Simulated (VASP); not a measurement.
Set up this calculation in VASP 6.6.1, as the native input.

```yaml
Task: single point
Functional: r2SCAN
Potentials_or_basis: VASP PAW PBE potentials, release 64 (Li_sv, Al, F)
Cutoff: 520 eV
k_mesh: 4 × 4 × 4
Occupations: gaussian, width 0.02 eV
Spin: no spin polarisation
Dipole_correction: no
Further_INCAR_settings: ALGO = Normal; EDIFF = 1e-06; NBANDS = 46
```

Crystal: LiAlF4.

```xyz
12
Lattice="5.5024 0.0000 0.0000 0.0000 5.5024 0.0000 0.0000 0.0000 9.3819" Properties=species:S:1:pos:R:3 pbc="T T T"
Li    0.0000    2.7512    0.0000
Li    2.7512    0.0000    4.6910
Al    0.0000    0.0000    2.3455
Al    0.0000    0.0000    7.0365
F     0.0000    1.3859    1.3685
F     0.0000    4.1165    1.3685
F     0.0000    1.3859    8.0134
F     0.0000    4.1165    8.0134
F     1.3859    0.0000    3.3225
F     4.1165    0.0000    3.3225
F     1.3859    0.0000    6.0595
F     4.1165    0.0000    6.0595
```

These files were run (other wordings do the same):

POSCAR

```
LiAlF4
1.0
    5.5024022000      0.0000000000      0.0000000000
    0.0000000000      5.5024022000      0.0000000000
    0.0000000000      0.0000000000      9.3819364000
Li Al F
2 2 8
Direct
    0.0000000000      0.5000000000      0.0000000000
    0.5000000000      0.0000000000      0.5000000000
    0.0000000000      0.0000000000      0.2500000000
    0.0000000000      0.0000000000      0.7500000000
    0.0000000000      0.2518710000      0.1458650000
    0.0000000000      0.7481290000      0.1458650000
    0.0000000000      0.2518710000      0.8541350000
    0.0000000000      0.7481290000      0.8541350000
    0.2518710000      0.0000000000      0.3541350000
    0.7481290000      0.0000000000      0.3541350000
    0.2518710000      0.0000000000      0.6458650000
    0.7481290000      0.0000000000      0.6458650000
```

INCAR.step1

```
SYSTEM = LiAlF4
ALGO     = Normal         ! electronic algorithm
EDIFF    = 1E-4           ! SCF threshold, eV
ENCUT    = 520            ! plane-wave cutoff, eV
GGA      = PE             ! functional
ISMEAR   = 0              ! smearing method
LASPH    = .True.         ! aspherical terms in the spheres
LCHARG   = .False.        ! write CHGCAR
LREAL    = .False.        ! projectors in reciprocal space
LWAVE    = .True.         ! write WAVECAR
NBANDS   = 46             ! bands
NELM     = 80             ! most SCF steps
PREC     = Accurate       ! precision mode
SIGMA    = 0.02           ! smearing width, eV
```

INCAR.step2

```
SYSTEM = LiAlF4
ALGO     = Normal         ! electronic algorithm
EDIFF    = 1E-6           ! SCF threshold, eV
ENCUT    = 520            ! plane-wave cutoff, eV
ISIF     = 2              ! what is computed and relaxed
ISMEAR   = 0              ! smearing method
ISTART   = 1            
LASPH    = .True.         ! aspherical terms in the spheres
LCHARG   = .False.        ! write CHGCAR
LMIXTAU  = .True.       
LREAL    = .False.        ! projectors in reciprocal space
LWAVE    = .False.        ! write WAVECAR
METAGGA  = R2SCAN         ! meta-GGA
NBANDS   = 46             ! bands
NELM     = 80             ! most SCF steps
PREC     = Accurate       ! precision mode
SIGMA    = 0.02           ! smearing width, eV
```

KPOINTS

```
k-points
0
Gamma
  4 4 4
  0 0 0
```

Potentials or basis: VASP PAW PBE potentials, release 64 (Li_sv, Al, F).

Command:

```bash
$ cat potpaw_PBE.64/Li_sv/POTCAR potpaw_PBE.64/Al/POTCAR potpaw_PBE.64/F/POTCAR > POTCAR
$ cp INCAR.step1 INCAR
$ mpirun -np 1 vasp_std > vasp.out
$ cp INCAR.step2 INCAR
$ mpirun -np 1 vasp_std > vasp.out
```

Results of the run:

```json
{
  "Largest force": "0.243 eV/Å",
  "Band gap on the k mesh": "7.63 eV (least direct gap 7.64 eV)"
}
```

Caveat: the PAW data sets were made with another functional, which shifts forces and pressure a little.

Run time: 11 min on 1 thread of Intel(R) Xeon(R) 6975P-C (Granite Rapids), with other jobs on the host, peak memory 0.45 GiB.
